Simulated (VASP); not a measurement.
## EuO (base): relaxation of cell and atoms with PBE

EuO (base):

```xyz
2
Lattice="0.0000 2.5720 2.5720 2.5720 0.0000 2.5720 2.5720 2.5720 0.0000" Properties=species:S:1:pos:R:3 pbc="T T T"
Eu    0.0000    0.0000    0.0000
O     2.5720    2.5720    2.5720
```

| Property | Result |
| --- | --- |
| Program | VASP 6.6.1 |
| Task | relaxation of cell and atoms |
| Functional | PBE |
| Potentials or basis | VASP PAW PBE potentials, release 64 (Eu, O) |
| Cutoff | 600 eV |
| k mesh | 14 × 14 × 14 |
| Occupations | gaussian, width 0.1 eV |
| Spin | collinear spin, ferromagnetic start |
| Starting moments | [7.28, 0.0] μB |
| Dipole correction | no |
| Further INCAR settings | ALGO = Normal; EDIFF = 1e-07; IBRION = 2; EDIFFG = -0.002; NSW = 100; ISIF = 3 |

```
Relaxed volume                                        : 16.14 Å³/atom
Relaxed cell                                          : a = 3.574 Å, b = 3.574 Å, c = 3.574 Å, α = 60.00°, β = 60.00°, γ = 60.00°
Space group after relaxing (to 0.05 Å)                : Fm-3m (No. 225)
Energy gained by relaxing                             : 12.7 meV/atom
Ionic steps                                           : 3
Pressure after relaxing                               : 0.0 GPa
Net moment                                            : 6.94 μB per cell
Site moments                                          : Eu +6.57; O -0.10 μB
Valence electrons inside the program's atomic spheres : Eu 14.83; O 4.96
```

The path:
| step | energy change (eV) | largest force (eV/Å) | pressure (GPa) | volume (Å³) |
| --- | --- | --- | --- | --- |
| 1 | 0.0000 | 0.0000 | -4.43 | 34.03 |
| 2 | -0.0228 | 0.0000 | 1.68 | 31.76 |
| 3 | -0.0255 | 0.0000 | 0.02 | 32.29 |

Final structure:
```cif
data_structure
_symmetry_space_group_name_H-M 'P 1'
_symmetry_Int_Tables_number 1
_cell_length_a 3.5742
_cell_length_b 3.5742
_cell_length_c 3.5742
_cell_angle_alpha 60.000
_cell_angle_beta 60.000
_cell_angle_gamma 60.000
_cell_volume 32.29
loop_
_atom_site_label
_atom_site_type_symbol
_atom_site_fract_x
_atom_site_fract_y
_atom_site_fract_z
_atom_site_occupancy
Eu1 Eu 0.00000 0.00000 0.00000 1
O1 O 0.50000 0.50000 0.50000 1
```

Levels at points of the mesh, in eV from the Fermi level:
Spin up:
| k point | band 11 | band 12 | band 13 | band 14 | band 15 | band 16 | band 17 | band 18 | band 19 |
| --- | --- | --- | --- | --- | --- | --- | --- | --- | --- |
| (0.00, 0.00, 0.00) | -0.27 | -0.27 | -0.18 | 0.07 | 0.07 | 0.07 | 1.60 | 1.60 | 1.60 |
| (0.50, 0.00, 0.00) | -0.54 | -0.31 | -0.31 | -0.29 | -0.26 | 2.32 | 4.51 | 4.51 | 5.05 |
| (0.50, 0.50, 0.00) | -0.43 | -0.40 | -0.40 | -0.32 | -0.05 | -0.05 | 3.66 | 5.93 | 6.87 |
Spin down:
| k point | band 5 | band 6 | band 7 | band 8 | band 9 | band 10 | band 11 | band 12 |
| --- | --- | --- | --- | --- | --- | --- | --- | --- |
| (0.00, 0.00, 0.00) | -17.56 | -3.94 | -3.94 | -3.94 | 0.92 | 2.71 | 2.71 | 2.71 |
| (0.50, 0.00, 0.00) | -16.30 | -6.01 | -5.09 | -5.09 | 3.14 | 3.65 | 4.08 | 4.08 |
| (0.50, 0.50, 0.00) | -18.05 | -3.86 | -3.84 | -3.84 | -0.40 | 4.13 | 4.21 | 4.35 |

Run time: 16 min on 1 thread of Intel(R) Xeon(R) Platinum 8259CL CPU @ 2.50GHz (Skylake/Cascade Lake), on a shared host, peak memory 0.32 GiB.

Caveat: spin-orbit coupling is left out, which moves the levels of the heavy elements; a cell with one magnetic atom can't hold antiferromagnetic order, which such compounds often take; without U or exact exchange the f levels are misplaced, which can close gaps and shift moments and volumes. With open d or f shells a metallic result of PBE can be an artefact of self-interaction; +U or a hybrid may open a gap.
